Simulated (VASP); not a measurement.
# Al2BP (P3m1) in VASP: further runs

The runs below take Al2BP through single point, relaxation of cell and atoms, with PBE+D3(BJ).

All numbers are computed with VASP 6.6.1; they aren't measurements. Logs are shortened: lines on timing, memory, paths and dates and some standing lists are left out, and cuts for length are marked.

## 1. The cell of the first run

It takes space group P3m1 (No. 156, trigonal). Conventional cell: a = 3.705 Å, b = 3.705 Å, c = 5.146 Å, α = 90.00°, β = 90.00°, γ = 120.00°. Al (site symmetry 3m) has 1 B at 2.11 Å and 3 P at 2.39 Å within 2.8 Å. Al (site symmetry 3m) has 3 B at 2.14 Å within 2.8 Å. B (site symmetry 3m) has 4 Al at 2.11 to 2.14 Å within 2.8 Å. Within 3.2 Å of P (site symmetry 3m) lie 6 Al at 2.39 to 2.92 Å and 3 B at 2.92 Å.

## 2. Single point, PBE+D3(BJ)

INCAR

```
PREC = Accurate ; ENCUT = 500
EDIFF = 1E-6 ; ISMEAR = 0
SIGMA = 0.1 ; LREAL = False
LASPH = True ; NELM = 120
ALGO = Normal ; ISIF = 2
LWAVE = False ; LCHARG = True
GGA = PE ; IVDW = 12
LELF = True ; LVHAR = True
NBANDS = 15 ; GGA_COMPAT = False
```

KPOINTS

```
Automatic mesh
0
Gamma
  6 6 4
```

POSCAR

```
Al2BP
1.0
    3.7053771788      0.0000000000      0.0000000000
   -1.8526885894      3.2089507675      0.0000000000
    0.0000000000      0.0000000000      5.1459425754
Al B P
2 1 1
Direct
    0.3333333333      0.6666666667      0.9386842908
    0.0000000000      0.0000000000      0.5292611411
    0.3333333333      0.6666666667      0.5293822940
    0.6666666667      0.3333333333      0.1436070941
```

Potentials or basis: VASP PAW PBE potentials, release 64 (Al, B, P).

Run with:

```
> cat potpaw_PBE.64/Al/POTCAR potpaw_PBE.64/B/POTCAR potpaw_PBE.64/P/POTCAR > POTCAR
> mpirun -np 1 vasp_std > vasp.out
```

OUTCAR:

```text
PREC = Accurate
   ENCUT = 500
   EDIFF = 1E-6
   ISMEAR = 0
   LREAL = False
   LASPH = True
   NELM = 120
   ISIF = 2
   GGA = PE
   IVDW = 12
 IVDW          = 12

 ion  position               nearest neighbor table
   1  0.333  0.667  0.939-   3 2.11   4 2.39   4 2.39   4 2.39   2 3.00   2 3.00   2 3.00
   2  0.000  0.000  0.529-   3 2.14   3 2.14   3 2.14   4 2.92   4 2.92   4 2.92   1 3.00   1 3.00
                             1 3.00
   3  0.333  0.667  0.529-   1 2.11   2 2.14   2 2.14   2 2.14
   4  0.667  0.333  0.144-   1 2.39   1 2.39   1 2.39   2 2.92   2 2.92   2 2.92

  LATTYP: Found a hexagonal cell.
 ALAT       =     3.7053771788
 C/A-ratio  =     1.3887769928

  Lattice vectors:

 A1 = (   3.7053771788,   0.0000000000,   0.0000000000)
 A2 = (  -1.8526885894,   3.2089507675,   0.0000000000)
 A3 = (   0.0000000000,   0.0000000000,   5.1459425754)

Analysis of symmetry for initial positions (statically):
=====================================================================
 Subroutine PRICEL returns:
 Original cell was already a primitive cell.

 Routine SETGRP: Setting up the symmetry group for a
 hexagonal supercell.

 Subroutine GETGRP returns: Found  6 space group operations
 (whereof  6 operations were pure point group operations)
 out of a pool of 24 trial point group operations.

The static configuration has the point symmetry C_3v.

Analysis of symmetry for dynamics (positions and initial velocities):
=====================================================================
 Subroutine PRICEL returns:
 Original cell was already a primitive cell.

 Routine SETGRP: Setting up the symmetry group for a
 hexagonal supercell.

 Subroutine GETGRP returns: Found  6 space group operations
 (whereof  6 operations were pure point group operations)
 out of a pool of 24 trial point group operations.

The dynamic configuration has the point symmetry C_3v.

 Subroutine INISYM returns: Found  6 space group operations
 (whereof  6 operations are pure point group operations),
 and found     1 'primitive' translations

----------------------------------------------------------------------------------------

                                     Primitive cell

  volume of cell :      61.1872

  direct lattice vectors                    reciprocal lattice vectors
     3.705377179  0.000000000  0.000000000     0.269878059  0.155814170  0.000000000
    -1.852688589  3.208950768  0.000000000     0.000000000  0.311628340  0.000000000
     0.000000000  0.000000000  5.145942575     0.000000000  0.000000000  0.194327858

  length of vectors
     3.705377179  3.705377179  5.145942575     0.311628340  0.311628340  0.194327858

  position of ions in fractional coordinates (direct lattice)
     0.333333333  0.666666667  0.938684291
     0.000000000  0.000000000  0.529261141
     0.333333333  0.666666667  0.529382294
     0.666666667  0.333333333  0.143607094

  ion indices of the primitive-cell ions
   primitive index   ion index
                 1           1
                 2           2
                 3           3
                 4           4

----------------------------------------------------------------------------------------

 KPOINTS: Automatic mesh

Automatic generation of k-mesh.
 Grid dimensions read from file:
 generate k-points for:    6    6    4

 Generating k-lattice:

  Cartesian coordinates                     Fractional coordinates (reciprocal lattice)
     0.044979676  0.025969028  0.000000000     0.166666667  0.000000000  0.000000000
     0.000000000  0.051938057  0.000000000     0.000000000  0.166666667  0.000000000
     0.000000000  0.000000000  0.048581965     0.000000000  0.000000000  0.250000000

  Length of vectors
     0.051938057  0.051938057  0.048581965

  Shift w.r.t. Gamma in fractional coordinates (k-lattice)
     0.000000000  0.000000000  0.000000000

 Subroutine IBZKPT returns following result:
 ===========================================

 Found     24 irreducible k-points:

 Following reciprocal coordinates:
            Coordinates               Weight
  0.000000  0.000000  0.000000      1.000000
  0.166667  0.000000  0.000000      6.000000
  0.333333  0.000000  0.000000      6.000000
  0.500000  0.000000  0.000000      3.000000
  0.166667  0.166667  0.000000      6.000000
  0.333333  0.166667  0.000000     12.000000
[... 16 lines left out ...]
  0.333333  0.166667  0.500000     12.000000
  0.333333  0.333333  0.500000      2.000000
   k-points           NKPTS =     24   k-points in BZ     NKDIM =     24   number of bands    NBANDS=     15
   number of dos      NEDOS =    301   number of ions     NIONS =      4
   total plane-waves  NPLWV =  31360
   dimension x,y,z NGX =    28 NGY =   28 NGZ =   40
   dimension x,y,z NGXF=    56 NGYF=   56 NGZF=   80
   ions per type =               2   1   1
   NGX,Y,Z   is equivalent  to a cutoff of  12.56, 12.56, 12.92 a.u.
   NGXF,Y,Z  is equivalent  to a cutoff of  25.13, 25.13, 25.84 a.u.
 SYSTEM =  unknown system
   PREC   = accura    normal or accurate (medium, high low for compatibility)
   ISTART =      0    job   : 0-new  1-cont  2-samecut
   ICHARG =      2    charge: 1-file 2-atom 10-const
   ISPIN  =      1    spin polarized calculation?
   LNONCOLLINEAR =      F non collinear calculations
   LSORBIT =      F    spin-orbit coupling
   LASPH  =      T    aspherical Exc in radial PAW
   ENCUT  =  500.0 eV  36.75 Ry    6.06 a.u.   6.76  6.76  9.38*2*pi/ulx,y,z
   NELM   =    120;   NELMIN=  2; NELMDL= -5     # of ELM steps
   EDIFF  = 0.1E-05   stopping-criterion for ELM
   LREAL  =      F    real-space projection
   EDIFFG = 0.1E-04   stopping-criterion for IOM
   NSW    =      0    number of steps for IOM
   IBRION =     -1    ionic relax: 0-MD 1-quasi-New 2-CG
   NFREE  =      0    steps in history (QN), initial steepest desc. (CG)
   ISIF   =      2    stress and relaxation
   ISYM   =      2    0-nonsym 1-usesym 2-fastsym
   POTIM  = 0.5000    time-step for ionic-motion
   TEBEG  =    0.0;   TEEND  =   0.0 temperature during run
   PSTRESS=    0.0 pullay stress
   NELECT =      14.0000    total number of electrons
   NUPDOWN=      -1.0000    fix difference up-down
   EMIN   =  10.00;   EMAX   =-10.00  energy-range for DOS
   EFERMI =   0.00;   METHOD = LEGACY
   ISMEAR =     0;   SIGMA  =   0.10  broadening in eV -4-tet -1-fermi 0-gaus
   EFERMI_NEDOS =   21; number of points for ismear=-14 and -15
   IALGO  =     38    algorithm
   IMIX   =      4    mixing-type and parameters
     AMIX     =   0.40;   BMIX     =  1.00
     AMIX_MAG =   1.60;   BMIX_MAG =  1.00
  volume/ion in A,a.u.               =      15.30       103.23
  Fermi-wavevector in a.u.,A,eV,Ry     =   1.001300  1.892182 13.641213  1.002601
  Thomas-Fermi vector in A             =   2.133713
   LORBIT       =      0    0 simple, 1 ext, 2 COOP (PROOUT), +10 PAW based schemes
   GGA     = PE    functional components
   LHFCALC =     F    Hartree Fock is set to
   AEXX    =    0.0000 exact exchange contribution
   IVDW    =    12    specifies the selected vdW correction
   LEPSILON=     F    determine dielectric tensor
   LRPA    =     F    only Hartree local field effects (RPA)
 non-spin polarized calculation
 Gauss-broadening in eV      SIGMA  =   0.10
  energy-cutoff  :      500.00
  volume of cell :       61.19
 maximum number of plane-waves:      1579
 NGX is ok and might be reduce to    28
   NGX = 13   NGY = 13   NGZ = 19

 number of electron      13.9999999 magnetization

 Free energy of the ion-electron system (eV)
  ---------------------------------------------------
  ext. energy  EPLUGINS =         0.00000000
  ---------------------------------------------------
  free energy    TOTEN  =       -18.16983542 eV

  energy without entropy =      -18.16128365  energy(sigma->0) =      -18.16555953

 E-fermi :   6.5077     XC(G=0): -10.1474

 val. band max:        6.5050973361   @ k =   0.3333   0.0000   0.5000
 cond. band min:       6.5679752606   @ k =   0.0000   0.1667   0.2500
 fundamental gap:      0.0628779244
 Fermi energy:         6.5076682484

 k-point     1 :       0.0000    0.0000    0.0000
  band No.  band energies     occupation
      1      -6.1776      2.00000
      2      -1.4996      2.00000
      3       0.5711      2.00000
      4       5.2543      2.00000
      5       5.2543      2.00000
      6       6.6324      0.07772
      7       6.6324      0.07772
      8       8.3317      0.00000
      9      10.0773      0.00000
     10      10.4253      0.00000
     11      11.1349      0.00000
     12      11.1349      0.00000
     13      13.6040      0.00000
     14      13.6866      0.00000
     15      13.6866      0.00000

 k-point     2 :       0.1667    0.0000    0.0000
  band No.  band energies     occupation
      1      -5.8492      2.00000
      2      -1.2952      2.00000
      3       0.9122      2.00000
      4       3.3678      2.00000
      5       4.5383      2.00000
      6       5.6260      2.00000
      7       6.9220      0.00000
      8       8.1813      0.00000
      9       9.6086      0.00000
     10      10.9433      0.00000
     11      11.5402      0.00000
     12      11.5640      0.00000
     13      12.4215      0.00000
     14      13.3038      0.00000
     15      13.5100      0.00000
[... 365 lines left out ...]
      3       0.2071      2.00000
      4       1.3400      2.00000
      5       2.6269      2.00000
      6       3.5872      2.00000
      7       6.8213      0.00001
      8       7.4268      0.00000
      9       9.2518      0.00000
     10      10.4557      0.00000
     11      12.1604      0.00000
     12      12.3961      0.00000
     13      13.2676      0.00000
     14      13.5367      0.00000
     15      14.8604      0.00000

 k-point    24 :       0.3333    0.3333    0.5000
  band No.  band energies     occupation
      1      -3.6065      2.00000
      2      -0.6305      2.00000
      3       0.2848      2.00000
      4       1.0446      2.00000
      5       1.6881      2.00000
      6       2.0061      2.00000
      7       7.5663      0.00000
      8       7.6123      0.00000
      9      10.4751      0.00000
     10      11.4137      0.00000
     11      11.7806      0.00000
     12      11.8814      0.00000
     13      13.3998      0.00000
     14      14.0897      0.00000
     15      15.0611      0.00000

------------------------ aborting loop because EDIFF is reached ----------------------------------------

 Edisp (eV)   -1.20770

 E8    (eV) :    -0.4970

  FORCE on cell =-STRESS in cart. coord.  units (eV):
  Direction    XX          YY          ZZ          XY          YZ          ZX
  --------------------------------------------------------------------------------------
  -------------------------------------------------------------------------------------
  Total      -0.04035    -0.04035     0.07455     0.00000     0.00000     0.00000
  in kB      -1.05659    -1.05659     1.95220     0.00000     0.00000     0.00000
  external pressure =       -0.05 kB  Pullay stress =        0.00 kB

 VOLUME and BASIS-vectors are now :
 -----------------------------------------------------------------------------
  energy-cutoff  :      500.00
  volume of cell :       61.19
      direct lattice vectors                 reciprocal lattice vectors
     3.705377179  0.000000000  0.000000000     0.269878059  0.155814170  0.000000000
    -1.852688589  3.208950768  0.000000000     0.000000000  0.311628340  0.000000000
     0.000000000  0.000000000  5.145942575     0.000000000  0.000000000  0.194327858

 POSITION                                       TOTAL-FORCE (eV/Angst)
 -----------------------------------------------------------------------------------
     -0.00000      2.13930      4.83042        -0.000000     -0.000000      0.006166
      0.00000      0.00000      2.72355         0.000000     -0.000000     -0.002067
     -0.00000      2.13930      2.72417        -0.000000      0.000000     -0.002705
      1.85269      1.06965      0.73899         0.000000     -0.000000     -0.001394
 -----------------------------------------------------------------------------------
    total drift:                                0.000000     -0.000000      0.000618

  FREE ENERGIE OF THE ION-ELECTRON SYSTEM (eV)
  ---------------------------------------------------
  free  energy   TOTEN  =       -19.3775383508 eV

  energy  without entropy=      -19.3689865820  energy(sigma->0) =      -19.37326247
```

Wall time 18 s (1 thread of Intel Xeon (Emerald Rapids), shared host); peak memory 0.19 GiB.

What came out:

```yaml
Free_energy: -19.3775 eV
Pressure: 0.0 GPa
Largest_force: 0.006 eV/Å
Band_gap_on_the_k_mesh: zero (bands 7 and 8 overlap by 2.74 eV)
Dispersion_energy_per_atom: -0.302 eV
```

Forces in eV/Å, atoms in the order of the input:
```
Al   0.000  0.000  0.006
Al   0.000  0.000 -0.002
B    0.000  0.000 -0.003
P    0.000  0.000 -0.001
```

Stress tensor (GPa, compression positive):
```
-0.11  0.00  0.00
 0.00 -0.11  0.00
 0.00  0.00  0.20
```

## 3. Relaxation of cell and atoms, PBE+D3(BJ)

This run uses another cell than the first one, of 25.94 Å³/atom.

INCAR

```
SYSTEM = Al2BP
  ALGO = Normal
  EDIFF = 1E-7
  EDIFFG = -0.04
  ENCUT = 500
  GGA = PE
  GGA_COMPAT = .False.
  IBRION = 2
  ISIF = 3
  ISMEAR = 0
  IVDW = 12
  LASPH = .True.
  LCHARG = .False.
  LREAL = .False.
  LWAVE = .False.
  NELM = 120
  NELMIN = 4
  NSW = 90
  PREC = Accurate
  SIGMA = 0.1
```

KPOINTS

```
k-points
0
Gamma
  6 6 2
  0 0 0
```

POSCAR

```
Al2BP
1.0
    3.8446331100      0.0000000000      0.0000000000
   -1.9223165600      3.3295499400      0.0000000000
    0.0000000000      0.0000000000      8.1048799100
Al B P
2 1 1
Direct
    0.3333333300      0.6666666700      0.0000000000
    0.0000000000      0.0000000000      0.5336143100
    0.3333333300      0.6666666700      0.5336143100
    0.6666666700      0.3333333300      0.0737062000
```

Potentials or basis: VASP PAW PBE potentials, release 64 (Al, B, P).

Run with:

```
> cat potpaw_PBE.64/Al/POTCAR potpaw_PBE.64/B/POTCAR potpaw_PBE.64/P/POTCAR > POTCAR
> mpirun -np 1 vasp_std > vasp.out
```

It took 4.2 min on 1 thread of Intel Xeon 8481C, shared host; peak memory 0.23 GiB.

It converged, with:

| Property | Result |
| --- | --- |
| Free energy | -19.3472 eV |
| Relaxed volume | 14.71 Å³/atom |
| Relaxed cell | a = 3.776 Å, b = 3.776 Å, c = 4.766 Å, α = 90.00°, β = 90.00°, γ = 120.00° |
| Space group after relaxing (to 0.1 Å) | P3m1 (No. 156) |
| Energy gained by relaxing | 465.4 meV/atom |
| Ionic steps | 30 |
| Pressure after relaxing | 0.2 GPa |
| Largest force after relaxing | 0.038 eV/Å |
| Band gap on the k mesh | zero (bands 7 and 8 overlap by 3.17 eV) |
| Dispersion energy per atom | -0.314 eV |

Forces in eV/Å, atoms in the order of the input:
```
Al   0.000  0.000  0.000
Al   0.000  0.000 -0.038
B    0.000  0.000  0.013
P    0.000  0.000  0.025
```

Stress tensor (GPa, compression positive):
```
0.15 0.00 0.00
0.00 0.15 0.00
0.00 0.00 0.30
```

Step by step:
```csv
step,energy change (eV),largest force (eV/Å),pressure (GPa),volume (Å³)
1,0.0000,0.1843,-4.05,103.75
2,-0.1001,0.5096,0.97,94.21
3,-0.1071,0.3827,-0.19,96.00
4,-0.2115,0.5308,-0.23,92.46
5,-0.6504,0.9628,-0.24,82.07
6,-1.3727,1.4015,7.24,61.55
7,-1.0886,3.3657,18.25,54.17
8,-1.3746,1.4272,8.14,60.65
9,-1.3729,1.4587,9.65,59.37
10,-1.3984,1.4283,9.69,58.93
11,-1.4194,1.6267,9.61,58.20
12,-1.4682,1.5574,8.25,58.69
13,-1.5828,1.3412,4.47,60.17
14,-1.6789,0.9057,-1.75,63.20
15,-1.6796,0.8717,-2.18,63.45
16,-1.6967,0.7631,-2.12,63.23
17,-1.7384,0.5450,-1.85,62.58
18,-1.7791,0.6697,-1.04,61.28
19,-1.7803,0.7638,-0.83,61.02
20,-1.8078,0.6306,-0.30,60.19
21,-1.8248,0.3213,0.83,58.78
22,-1.8367,0.1718,0.29,59.01
23,-1.8470,0.1892,-0.89,59.54
24,-1.8569,0.0762,-0.54,59.28
25,-1.8602,0.0888,-0.05,58.99
26,-1.8604,0.0778,-0.16,59.04
27,-1.8604,0.0797,-0.14,59.03
28,-1.8607,0.0686,0.00,58.95
29,-1.8611,0.0454,0.30,58.78
30,-1.8614,0.0380,0.20,58.84
```

Final structure:
```yaml
crystal:
  lattice:
    - [3.77590, 0.00000, 0.00000]
    - [-1.88795, 3.27003, 0.00000]
    - [0.00000, 0.00000, 4.76566]
  atoms:
    - { symbol: Al, position: [0.33333, 0.66667, 0.94556] }
    - { symbol: Al, position: [0.00000, 0.00000, 0.54312] }
    - { symbol: B, position: [0.33333, 0.66667, 0.50514] }
    - { symbol: P, position: [0.66667, 0.33333, 0.14711] }
```

Levels at points of the mesh, in eV from the Fermi level:
| k point | band 3 | band 4 | band 5 | band 6 | band 7 | band 8 | band 9 | band 10 | band 11 |
| --- | --- | --- | --- | --- | --- | --- | --- | --- | --- |
| (0.00, 0.00, 0.00) | -5.88 | -2.09 | -2.09 | -0.37 | -0.37 | 0.73 | 3.00 | 4.11 | 4.32 |
| (0.50, 0.00, 0.00) | -5.13 | -3.95 | -3.91 | -2.96 | -2.14 | 0.33 | 0.36 | 3.36 | 4.43 |
| (0.00, 0.00, 0.50) | -1.78 | -1.71 | -1.71 | -0.61 | -0.42 | -0.42 | 3.15 | 3.15 | 3.31 |
| (0.50, 0.00, 0.50) | -7.25 | -6.22 | -3.25 | -1.51 | -0.83 | -0.63 | 2.46 | 4.11 | 5.59 |

Caveat: the k points lie up to 0.66 Å⁻¹ apart in the final cell, too coarse for converged energies and pressures of a metal; the volume moved by over 15 % at a fixed basis, so the end points are rough.

(Part 1 of 3 ends here.)

The gap in the log of VASP goes by the Fermi energy; the results here count the filled bands.